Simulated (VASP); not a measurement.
# MgBeS3 (P6mm) in VASP: single point with PBE

Aim: the single point of MgBeS3 with PBE.

Program: VASP 6.6.1. These are calculated values, not measurements. Logs are shortened: lines on timing, memory, paths and dates and some standing lists are left out, and cuts for length are marked.

### 1 The cell of the first run

The structure is hexagonal, space group P6mm (No. 183). The conventional cell has a = 4.898 Å, b = 4.898 Å, c = 5.355 Å, α = 90.00°, β = 90.00°, γ = 120.00°. Mg (site symmetry 6mm) has 2 Be at 2.45 to 2.90 Å and 6 S at 2.98 Å within 3.2 Å. Within 3.2 Å of Be (site symmetry 6mm) lie 2 Mg at 2.45 to 2.90 Å and 6 S at 2.73 Å. Within 3.2 Å of S (site symmetry 2mm) lie 4 S at 2.45 Å and 2 Be at 2.73 Å and 2 Mg at 2.98 Å.

The cell was generated, and may not be a known phase.

### 2 Single point, PBE

Contents of INCAR:

```
SYSTEM = MgBeS3
PREC = Accurate
ENCUT = 600
EDIFF = 1E-6
ISMEAR = 0
SIGMA = 0.2
LREAL = .FALSE.
LASPH = .TRUE.
NELM = 120
ALGO = Normal
ISIF = 2
LWAVE = .FALSE.
LCHARG = .TRUE.
GGA = PE
LELF = .TRUE.
LVHAR = .TRUE.
NBANDS = 19
GGA_COMPAT = .FALSE.
```

Contents of KPOINTS:

```
Automatic mesh
0
G
  4 4 3
  0 0 0
```

Contents of POSCAR:

```
MgBeS3
1.0
    4.8975125806      0.0000000000      0.0000000000
   -2.4487562903      4.2413703101      0.0000000000
    0.0000000000      0.0000000000      5.3547996166
Mg Be S
1 1 3
Direct
    0.0000000000      0.0000000000     -0.0372509689
    0.0000000000      0.0000000000      0.5050932926
    0.5000000000      0.0000000000      0.2799793621
    0.0000000000      0.5000000000      0.2799793621
    0.5000000000      0.5000000000      0.2799793621
```

Potentials or basis: VASP PAW PBE potentials, release 64 (Mg, Be, S).

Started as:

```console
cat potpaw_PBE.64/Mg/POTCAR potpaw_PBE.64/Be/POTCAR potpaw_PBE.64/S/POTCAR > POTCAR
mpirun -np 1 vasp_std > vasp.out
```

OUTCAR:

```text
SYSTEM = MgBeS3
   PREC = Accurate
   ENCUT = 600
   EDIFF = 1E-6
   ISMEAR = 0
   LREAL = .FALSE.
   LASPH = .TRUE.
   NELM = 120
   ISIF = 2
   GGA = PE

 ion  position               nearest neighbor table
   1  0.000  0.000  0.963-   2 2.45   2 2.90   4 2.98   5 2.98   4 2.98   5 2.98   3 2.98   3 2.98

   2  0.000  0.000  0.505-   1 2.45   1 2.90
   3  0.500  0.000  0.280-   4 2.45   5 2.45   5 2.45   4 2.45   1 2.98   1 2.98
   4  0.000  0.500  0.280-   3 2.45   3 2.45   5 2.45   5 2.45   1 2.98   1 2.98
   5  0.500  0.500  0.280-   3 2.45   3 2.45   4 2.45   4 2.45   1 2.98   1 2.98

  LATTYP: Found a hexagonal cell.
 ALAT       =     4.8975125806
 C/A-ratio  =     1.0933712836

  Lattice vectors:

 A1 = (   4.8975125806,   0.0000000000,   0.0000000000)
 A2 = (  -2.4487562903,   4.2413703101,   0.0000000000)
 A3 = (   0.0000000000,   0.0000000000,   5.3547996166)

Analysis of symmetry for initial positions (statically):
=====================================================================
 Subroutine PRICEL returns:
 Original cell was already a primitive cell.

 Routine SETGRP: Setting up the symmetry group for a
 hexagonal supercell.

 Subroutine GETGRP returns: Found 12 space group operations
 (whereof 12 operations were pure point group operations)
 out of a pool of 24 trial point group operations.

The static configuration has the point symmetry C_6v.

Analysis of symmetry for dynamics (positions and initial velocities):
=====================================================================
 Subroutine PRICEL returns:
 Original cell was already a primitive cell.

 Routine SETGRP: Setting up the symmetry group for a
 hexagonal supercell.

 Subroutine GETGRP returns: Found 12 space group operations
 (whereof 12 operations were pure point group operations)
 out of a pool of 24 trial point group operations.

The dynamic configuration has the point symmetry C_6v.

 Subroutine INISYM returns: Found 12 space group operations
 (whereof 12 operations are pure point group operations),
 and found     1 'primitive' translations

[... 77 lines left out ...]
   ISPIN  =      1    spin polarized calculation?
   LNONCOLLINEAR =      F non collinear calculations
   LSORBIT =      F    spin-orbit coupling
   LASPH  =      T    aspherical Exc in radial PAW
   ENCUT  =  600.0 eV  44.10 Ry    6.64 a.u.   9.78  9.78 10.69*2*pi/ulx,y,z
   NELM   =    120;   NELMIN=  2; NELMDL= -5     # of ELM steps
   EDIFF  = 0.1E-05   stopping-criterion for ELM
   LREAL  =      F    real-space projection
   EDIFFG = 0.1E-04   stopping-criterion for IOM
   NSW    =      0    number of steps for IOM
   IBRION =     -1    ionic relax: 0-MD 1-quasi-New 2-CG
   NFREE  =      0    steps in history (QN), initial steepest desc. (CG)
   ISIF   =      2    stress and relaxation
   ISYM   =      2    0-nonsym 1-usesym 2-fastsym
   POTIM  = 0.5000    time-step for ionic-motion
   TEBEG  =    0.0;   TEEND  =   0.0 temperature during run
   PSTRESS=    0.0 pullay stress
   NELECT =      22.0000    total number of electrons
   NUPDOWN=      -1.0000    fix difference up-down
   EMIN   =  10.00;   EMAX   =-10.00  energy-range for DOS
   EFERMI =   0.00;   METHOD = LEGACY
   ISMEAR =     0;   SIGMA  =   0.20  broadening in eV -4-tet -1-fermi 0-gaus
   EFERMI_NEDOS =   21; number of points for ismear=-14 and -15
   IALGO  =     38    algorithm
   IMIX   =      4    mixing-type and parameters
     AMIX     =   0.40;   BMIX     =  1.00
     AMIX_MAG =   1.60;   BMIX_MAG =  1.00
  volume/ion in A,a.u.               =      22.25       150.12
  Fermi-wavevector in a.u.,A,eV,Ry     =   0.953837  1.802490 12.378643  0.909805
  Thomas-Fermi vector in A             =   2.082528
   LORBIT       =      0    0 simple, 1 ext, 2 COOP (PROOUT), +10 PAW based schemes
   GGA     = PE    functional components
   LHFCALC =     F    Hartree Fock is set to
   AEXX    =    0.0000 exact exchange contribution
   IVDW    =     0    specifies the selected vdW correction
   LEPSILON=     F    determine dielectric tensor
   LRPA    =     F    only Hartree local field effects (RPA)
 non-spin polarized calculation
 Gauss-broadening in eV      SIGMA  =   0.20
  energy-cutoff  :      600.00
  volume of cell :      111.23
 maximum number of plane-waves:      3730
 NGX is ok and might be reduce to    40

 number of electron      21.9999996 magnetization

 Free energy of the ion-electron system (eV)
  ---------------------------------------------------
  ext. energy  EPLUGINS =         0.00000000
  ---------------------------------------------------
  free energy    TOTEN  =       -15.08246626 eV

  energy without entropy =      -15.04334070  energy(sigma->0) =      -15.06290348

 E-fermi :   3.4293     XC(G=0):  -8.3426

 val. band max:        3.3710846702   @ k =   0.2500  -0.0000   0.3333
 cond. band min:       3.6426221178   @ k =   0.2500  -0.0000   0.0000
 fundamental gap:      0.2715374476
 Fermi energy:         3.4292656436

 k-point     1 :       0.0000    0.0000    0.0000
  band No.  band energies     occupation
      1     -13.5335      2.00000
      2      -8.2549      2.00000
      3      -8.2549      2.00000
      4      -5.5604      2.00000
      5      -3.2871      2.00000
      6      -3.2871      2.00000
[... 153 lines left out ...]
      6      -1.5725      2.00000
[... 11 lines left out ...]
     18       8.7511      0.00000
     19       8.7883      0.00000

------------------------ aborting loop because EDIFF is reached ----------------------------------------

  FORCE on cell =-STRESS in cart. coord.  units (eV):
  Direction    XX          YY          ZZ          XY          YZ          ZX
  --------------------------------------------------------------------------------------
  -------------------------------------------------------------------------------------
  Total       -0.1622688     -0.1622688      0.0997655     -0.0000000      0.0000000      0.0000000
  in kB       -2.3373334     -2.3373334      1.4370306     -0.0000000      0.0000000      0.0000000
  external PRESSURE =      -1.0792121 kB  Pullay stress =       0.0000000 kB

 VOLUME and BASIS-vectors are now :
 -----------------------------------------------------------------------------
  energy-cutoff  :      600.00
  volume of cell :      111.23
      direct lattice vectors                 reciprocal lattice vectors
     4.897512581  0.000000000  0.000000000     0.204185285  0.117886429  0.000000000
    -2.448756290  4.241370310  0.000000000     0.000000000  0.235772858  0.000000000
     0.000000000  0.000000000  5.354799617     0.000000000  0.000000000  0.186748351

 POSITION                                       TOTAL-FORCE (eV/Angst)
 -----------------------------------------------------------------------------------
      0.00000      0.00000      5.15533         0.000000     -0.000000      0.026011
      0.00000      0.00000      2.70467        -0.000000      0.000000     -0.027815
      2.44876      0.00000      1.49923         0.000000     -0.000000      0.000601
     -1.22438      2.12069      1.49923         0.000000      0.000000      0.000601
      1.22438      2.12069      1.49923         0.000000     -0.000000      0.000601
 -----------------------------------------------------------------------------------
    total drift:                               -0.000000     -0.000000     -0.000739

  FREE ENERGIE OF THE ION-ELECTRON SYSTEM (eV)
  ---------------------------------------------------
  free  energy   TOTEN  =       -15.0824662560 eV

  energy  without entropy=      -15.0433406959  energy(sigma->0) =      -15.06290348
```

Wall time 33 s (1 thread of Intel Xeon 8481C, shared host); peak memory 0.26 GiB.

What came out:

```
Free energy            : -15.0825 eV
Pressure               : -0.1 GPa
Largest force          : 0.028 eV/Å
Band gap on the k mesh : zero (bands 11 and 12 overlap by 1.22 eV)
```

Forces on the atoms (eV/Å):
```
Mg   0.000  0.000  0.026
Be   0.000  0.000 -0.028
S    0.000  0.000  0.001
S    0.000  0.000  0.001
S    0.000  0.000  0.001
```

Stress tensor (GPa, compression positive):
```
-0.23  0.00  0.00
 0.00 -0.23  0.00
 0.00  0.00  0.14
```

Caveat: the k points lie up to 0.39 Å⁻¹ apart, too coarse for converged energies and pressures of a metal.

The gap in the log of VASP goes by the Fermi energy; the results here count the filled bands.